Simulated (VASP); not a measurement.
# BiRh (P6_3/mmc) in VASP: electric field gradients with LDA

Aim: the electric field gradients of BiRh with LDA.

Program: VASP 6.6.1. These are calculated values, not measurements. Logs are shortened: lines on timing, memory, paths and dates and some standing lists are left out, and cuts for length are marked.

### Step 1. The cell of the first run

Symmetry: P6_3/mmc, No. 194, hexagonal system. The conventional cell has a = 4.174 Å, b = 4.174 Å, c = 5.774 Å, α = 90.00°, β = 90.00°, γ = 120.00°. Within 3.8 Å of Bi (site symmetry -6m2) lie 6 Rh at 2.81 Å and 6 Bi at 3.76 Å. Within 3.7 Å of Rh (site symmetry -3m) lie 6 Bi at 2.81 Å and 2 Rh at 2.89 Å.

### Step 2. Electric field gradients, LDA (21.78 Å³/atom)

INCAR

```
SYSTEM = BiRh
ALGO = Normal
EDIFF = 1E-8
ENCUT = 520
ISIF = 2
ISMEAR = -1
LASPH = .True.
LCHARG = .False.
LEFG = .True.
LREAL = .False.
LWAVE = .False.
NBANDS = 38
NELM = 60
PREC = Accurate
SIGMA = 0.03
```

KPOINTS

```
k-points
0
Gamma
  12 12 7
  0 0 0
```

POSCAR

```
BiRh
1.0
    4.1742957767      0.0000000000      0.0000000000
   -2.0871478883      3.6150461854      0.0000000000
    0.0000000000      0.0000000000      5.7740674134
Bi Rh
2 2
Direct
    0.3333333333      0.6666666667      0.2500000000
    0.6666666667      0.3333333333      0.7500000000
    0.0000000000      0.0000000000      0.0000000000
    0.0000000000      0.0000000000      0.5000000000
```

Potentials or basis: VASP PAW LDA potentials, release 64 (Bi_d, Rh_pv).

Started as:

```
cat potpaw_LDA.64/Bi_d/POTCAR potpaw_LDA.64/Rh_pv/POTCAR > POTCAR
mpirun -np 1 vasp_std > vasp.out
```

OUTCAR:

```text
SYSTEM = BiRh
   EDIFF = 1E-8
   ENCUT = 520
   ISIF = 2
   ISMEAR = -1
   LASPH = .True.
   LREAL = .False.
   NELM = 60
   PREC = Accurate

 ion  position               nearest neighbor table
   1  0.333  0.667  0.250-   3 2.81   4 2.81   3 2.81   4 2.81   3 2.81   4 2.81   2 3.76   2 3.76
                             2 3.76   2 3.76   2 3.76   2 3.76
   2  0.667  0.333  0.750-   3 2.81   4 2.81   3 2.81   4 2.81   3 2.81   4 2.81   1 3.76   1 3.76
                             1 3.76   1 3.76   1 3.76   1 3.76
   3  0.000  0.000  0.000-   1 2.81   2 2.81   1 2.81   2 2.81   2 2.81   1 2.81   4 2.89   4 2.89

   4  0.000  0.000  0.500-   1 2.81   2 2.81   1 2.81   2 2.81   2 2.81   1 2.81   3 2.89   3 2.89

  LATTYP: Found a hexagonal cell.
 ALAT       =     4.1742957767
 C/A-ratio  =     1.3832434792

  Lattice vectors:

 A1 = (   4.1742957767,   0.0000000000,   0.0000000000)
 A2 = (  -2.0871478883,   3.6150461854,   0.0000000000)
 A3 = (   0.0000000000,   0.0000000000,   5.7740674134)

Analysis of symmetry for initial positions (statically):
=====================================================================
 Subroutine PRICEL returns:
 Original cell was already a primitive cell.

 Routine SETGRP: Setting up the symmetry group for a
 hexagonal supercell.

 Subroutine GETGRP returns: Found 24 space group operations
 (whereof 12 operations were pure point group operations)
 out of a pool of 24 trial point group operations.

The static configuration has the point symmetry D_3d.
 The point group associated with its full space group is D_6h.

Analysis of symmetry for dynamics (positions and initial velocities):
=====================================================================
 Subroutine PRICEL returns:
 Original cell was already a primitive cell.

 Routine SETGRP: Setting up the symmetry group for a
 hexagonal supercell.

 Subroutine GETGRP returns: Found 24 space group operations
 (whereof 12 operations were pure point group operations)
 out of a pool of 24 trial point group operations.

The dynamic configuration has the point symmetry D_3d.
 The point group associated with its full space group is D_6h.

 Subroutine INISYM returns: Found 24 space group operations
 (whereof 12 operations are pure point group operations),
 and found     1 'primitive' translations

----------------------------------------------------------------------------------------

                                     Primitive cell

  volume of cell :      87.1322

  direct lattice vectors                    reciprocal lattice vectors
     4.174295777  0.000000000  0.000000000     0.239561366  0.138310819  0.000000000
    -2.087147888  3.615046185  0.000000000     0.000000000  0.276621639  0.000000000
     0.000000000  0.000000000  5.774067413     0.000000000  0.000000000  0.173188141

  length of vectors
     4.174295777  4.174295777  5.774067413     0.276621639  0.276621639  0.173188141

  position of ions in fractional coordinates (direct lattice)
     0.333333333  0.666666667  0.250000000
     0.666666667  0.333333333  0.750000000
     0.000000000  0.000000000  0.000000000
     0.000000000  0.000000000  0.500000000

  ion indices of the primitive-cell ions
   primitive index   ion index
                 1           1
                 2           2
                 3           3
                 4           4

----------------------------------------------------------------------------------------

 KPOINTS: k-points

Automatic generation of k-mesh.
 Grid dimensions read from file:
 generate k-points for:   12   12    7

 Generating k-lattice:

  Cartesian coordinates                     Fractional coordinates (reciprocal lattice)
     0.019963447  0.011525902  0.000000000     0.083333333  0.000000000  0.000000000
     0.000000000  0.023051803  0.000000000     0.000000000  0.083333333  0.000000000
     0.000000000  0.000000000  0.024741163     0.000000000  0.000000000  0.142857143

  Length of vectors
     0.023051803  0.023051803  0.024741163

  Shift w.r.t. Gamma in fractional coordinates (k-lattice)
     0.000000000  0.000000000  0.000000000

 Subroutine IBZKPT returns following result:
 ===========================================

 Found     76 irreducible k-points:

 Following reciprocal coordinates:
            Coordinates               Weight
  0.000000  0.000000  0.000000      1.000000
  0.083333  0.000000  0.000000      6.000000
  0.166667  0.000000  0.000000      6.000000
  0.250000  0.000000  0.000000      6.000000
  0.333333 -0.000000  0.000000      6.000000
  0.416667  0.000000  0.000000      6.000000
[... 16 lines left out ...]
  0.250000  0.000000  0.142857     12.000000
  0.333333 -0.000000  0.142857     12.000000
 [... further k-points ...]
   k-points           NKPTS =     76   k-points in BZ     NKDIM =     76   number of bands    NBANDS=     38
   number of dos      NEDOS =    301   number of ions     NIONS =      4
   total plane-waves  NPLWV =  49152
   dimension x,y,z NGX =    32 NGY =   32 NGZ =   48
   dimension x,y,z NGXF=    64 NGYF=   64 NGZF=   96
   ions per type =               2   2
   NGX,Y,Z   is equivalent  to a cutoff of  12.74, 12.74, 13.82 a.u.
   NGXF,Y,Z  is equivalent  to a cutoff of  25.49, 25.49, 27.64 a.u.
 SYSTEM =  BiRh
   PREC   = accura    normal or accurate (medium, high low for compatibility)
   ISTART =      0    job   : 0-new  1-cont  2-samecut
   ICHARG =      2    charge: 1-file 2-atom 10-const
   ISPIN  =      1    spin polarized calculation?
   LNONCOLLINEAR =      F non collinear calculations
   LSORBIT =      F    spin-orbit coupling
   LASPH  =      T    aspherical Exc in radial PAW
   ENCUT  =  520.0 eV  38.22 Ry    6.18 a.u.   7.76  7.76 10.74*2*pi/ulx,y,z
   NELM   =     60;   NELMIN=  2; NELMDL= -5     # of ELM steps
   EDIFF  = 0.1E-07   stopping-criterion for ELM
   LREAL  =      F    real-space projection
   EDIFFG = 0.1E-06   stopping-criterion for IOM
   NSW    =      0    number of steps for IOM
   IBRION =     -1    ionic relax: 0-MD 1-quasi-New 2-CG
   NFREE  =      0    steps in history (QN), initial steepest desc. (CG)
   ISIF   =      2    stress and relaxation
   ISYM   =      2    0-nonsym 1-usesym 2-fastsym
   POTIM  = 0.5000    time-step for ionic-motion
   TEBEG  =    0.0;   TEEND  =   0.0 temperature during run
   PSTRESS=    0.0 pullay stress
   NELECT =      60.0000    total number of electrons
   NUPDOWN=      -1.0000    fix difference up-down
   EMIN   =  10.00;   EMAX   =-10.00  energy-range for DOS
   EFERMI =   0.00;   METHOD = LEGACY
   ISMEAR =    -1;   SIGMA  =   0.03  broadening in eV -4-tet -1-fermi 0-gaus
   EFERMI_NEDOS =   21; number of points for ismear=-14 and -15
   IALGO  =     38    algorithm
   IMIX   =      4    mixing-type and parameters
     AMIX     =   0.40;   BMIX     =  1.00
     AMIX_MAG =   1.60;   BMIX_MAG =  1.00
  volume/ion in A,a.u.               =      21.78       147.00
  Fermi-wavevector in a.u.,A,eV,Ry     =   1.445658  2.731898 28.435190  2.089927
  Thomas-Fermi vector in A             =   2.563815
   LORBIT       =      0    0 simple, 1 ext, 2 COOP (PROOUT), +10 PAW based schemes
   GGA     = CA    functional components
   LHFCALC =     F    Hartree Fock is set to
   AEXX    =    0.0000 exact exchange contribution
   IVDW    =     0    specifies the selected vdW correction
   LEPSILON=     F    determine dielectric tensor
   LRPA    =     F    only Hartree local field effects (RPA)
 non-spin polarized calculation
  energy-cutoff  :      520.00
  volume of cell :       87.13
 maximum number of plane-waves:      2367
 NGX is ok and might be reduce to    32

 number of electron      59.9999989 magnetization

 Free energy of the ion-electron system (eV)
  ---------------------------------------------------
  ext. energy  EPLUGINS =         0.00000000
  ---------------------------------------------------
  free energy    TOTEN  =       -27.01642934 eV

  energy without entropy =      -27.00572552  energy(sigma->0) =      -27.01107743

 E-fermi :   8.8748     XC(G=0): -11.8212

 val. band max:        8.8697610538   @ k =   0.1667   0.1667   0.2857
 cond. band min:       8.8857532896   @ k =   0.2500   0.2500   0.1429
 fundamental gap:      0.0159922358
 Fermi energy:         8.8747949668

 k-point     1 :       0.0000    0.0000    0.0000
  band No.  band energies     occupation
      1     -36.9170      2.00000
      2     -36.7260      2.00000
      3     -36.7260      2.00000
      4     -36.7182      2.00000
      5     -36.7061      2.00000
      6     -36.7061      2.00000
[... 30 lines left out ...]
     37      15.5922      0.00000
     38      15.5922      0.00000

 k-point     2 :       0.0833    0.0000    0.0000
  band No.  band energies     occupation
      1     -36.9169      2.00000
      2     -36.7262      2.00000
      3     -36.7260      2.00000
      4     -36.7182      2.00000
      5     -36.7062      2.00000
      6     -36.7061      2.00000
[... 30 lines left out ...]
     37      15.5223      0.00000
     38      15.9648      0.00000

 k-point     3 :       0.1667    0.0000    0.0000
  band No.  band energies     occupation
      1     -36.9168      2.00000
      2     -36.7269      2.00000
      3     -36.7261      2.00000
      4     -36.7183      2.00000
      5     -36.7067      2.00000
      6     -36.7063      2.00000
[... 30 lines left out ...]
     37      16.1171      0.00000
     38      16.1806      0.00000

 k-point     4 :       0.2500    0.0000    0.0000
  band No.  band energies     occupation
      1     -36.9165      2.00000
      2     -36.7279      2.00000
      3     -36.7263      2.00000
      4     -36.7183      2.00000
      5     -36.7074      2.00000
      6     -36.7066      2.00000
[... 30 lines left out ...]
     37      15.5975      0.00000
     38      16.3817      0.00000
[... 703 lines left out ...]
      4     -36.7251      2.00000
      5     -36.7077      2.00000
      6     -36.7073      2.00000
[... 30 lines left out ...]
     37      15.7653      0.00000
     38      16.6845      0.00000

 k-point    23 :       0.2500    0.0000    0.1429
  band No.  band energies     occupation
      1     -36.9068      2.00000
      2     -36.7282      2.00000
      3     -36.7269      2.00000
      4     -36.7253      2.00000
      5     -36.7084      2.00000
      6     -36.7076      2.00000
[... 30 lines left out ...]
     37      16.5255      0.00000
     38      16.7082      0.00000

 k-point    24 :       0.3333   -0.0000    0.1429
  band No.  band energies     occupation
      1     -36.9066      2.00000
      2     -36.7283      2.00000
      3     -36.7278      2.00000
      4     -36.7255      2.00000
      5     -36.7091      2.00000
      6     -36.7079      2.00000
[... 30 lines left out ...]
     37      16.4622      0.00000
     38      16.5806      0.00000

 [... further k-points ...]
[... 5 lines left out ...]
  --------------------------------------------------------------------------------------
  -------------------------------------------------------------------------------------
  Total       -4.5362025     -4.5362025     -5.3672750     -0.0000000      0.0000000      0.0000000
  in kB      -83.4111476    -83.4111476    -98.6928098     -0.0000000      0.0000000      0.0000000
  external PRESSURE =     -88.5050350 kB  Pullay stress =       0.0000000 kB

 VOLUME and BASIS-vectors are now :
 -----------------------------------------------------------------------------
  energy-cutoff  :      520.00
  volume of cell :       87.13
      direct lattice vectors                 reciprocal lattice vectors
     4.174295777  0.000000000  0.000000000     0.239561366  0.138310819  0.000000000
    -2.087147888  3.615046185  0.000000000     0.000000000  0.276621639  0.000000000
     0.000000000  0.000000000  5.774067413     0.000000000  0.000000000  0.173188141

 POSITION                                       TOTAL-FORCE (eV/Angst)
 -----------------------------------------------------------------------------------
     -0.00000      2.41003      1.44352        -0.000000      0.000000      0.000000
      2.08715      1.20502      4.33055         0.000000     -0.000000      0.000000
      0.00000      0.00000      0.00000         0.000000     -0.000000      0.000000
      0.00000      0.00000      2.88703         0.000000     -0.000000      0.000000
 -----------------------------------------------------------------------------------
    total drift:                                0.000000     -0.000000      0.000000

  FREE ENERGIE OF THE ION-ELECTRON SYSTEM (eV)
  ---------------------------------------------------
  free  energy   TOTEN  =       -27.0164293395 eV

  energy  without entropy=      -27.0057255206  energy(sigma->0) =      -27.01107743

 Electric field gradients (V/A^2)
---------------------------------------------------------------------
 ion       V_xx      V_yy      V_zz      V_xy      V_xz      V_yz
---------------------------------------------------------------------
   1     -79.077   -79.077   158.154    -0.000     0.000    -0.000
   2     -79.077   -79.077   158.154    -0.000    -0.000     0.000
   3      16.632    16.632   -33.264    -0.000    -0.000     0.000
   4      16.632    16.632   -33.264    -0.000     0.000    -0.000
---------------------------------------------------------------------

 Electric field gradients after diagonalization (V/A^2)
 (convention: |V_zz| > |V_xx| > |V_yy|)
----------------------------------------------------------------------
 ion       V_xx      V_yy      V_zz     asymmetry (V_yy - V_xx)/ V_zz
----------------------------------------------------------------------
   1     -79.078   -79.076   158.154       0.000
   2     -79.078   -79.076   158.154       0.000
   3      16.632    16.632   -33.264       0.000
   4      16.632    16.632   -33.264       0.000
----------------------------------------------------------------------

           NMR quadrupolar parameters

 Cq : quadrupolar parameter    Cq=e*Q*V_zz/h
 eta: asymmetry parameters     (V_yy - V_xx)/ V_zz
 Q  : nuclear electric quadrupole moment in mb (millibarn)
----------------------------------------------------------------------
 ion       Cq(MHz)       eta       Q (mb)
----------------------------------------------------------------------
   1       0.382       0.000       1.000
   2       0.382       0.000       1.000
   3      -0.080       0.000       1.000
   4      -0.080       0.000       1.000
----------------------------------------------------------------------
```

Wall time 2 min (1 thread of AMD EPYC 9R45 (Zen 5), shared host); peak memory 0.29 GiB.

What came out:

```yaml
Free_energy: -27.0164 eV
Pressure: -8.9 GPa
Band_gap_on_the_k_mesh: zero (bands 30 and 31 overlap by 2.37 eV)
Largest_electric_field_gradient_by_atom: Bi +158.2; Rh -33.3 V/Å²
```

Stress tensor (GPa, compression positive):
```
-8.34  0.00  0.00
 0.00 -8.34  0.00
 0.00  0.00 -9.87
```

Levels at points of the mesh, in eV from the Fermi level:
| k point | band 26 | band 27 | band 28 | band 29 | band 30 | band 31 | band 32 | band 33 | band 34 | band 35 |
| --- | --- | --- | --- | --- | --- | --- | --- | --- | --- | --- |
| (0.00, 0.00, 0.00) | -1.82 | -0.88 | -0.88 | 1.25 | 1.25 | 1.26 | 3.10 | 3.40 | 4.28 | 4.28 |
| (0.50, 0.00, 0.00) | -1.67 | -1.65 | -1.47 | -1.04 | -0.89 | -0.82 | -0.05 | 2.69 | 4.94 | 5.06 |

Electric field gradients, principal values (V/Å²):
```
atom    least   middle  greatest (by size)
1 Bi  -79.076  -79.078             158.154
2 Bi  -79.076  -79.078             158.154
3 Rh   16.632   16.632             -33.264
4 Rh   16.632   16.632             -33.264
```

Caveat: the cell stands under tension; without QUAD_EFG the Cq values of the log hold for a quadrupole moment of 1 mb, not for the nuclei; spin-orbit coupling is left out, which moves the levels of the heavy elements.
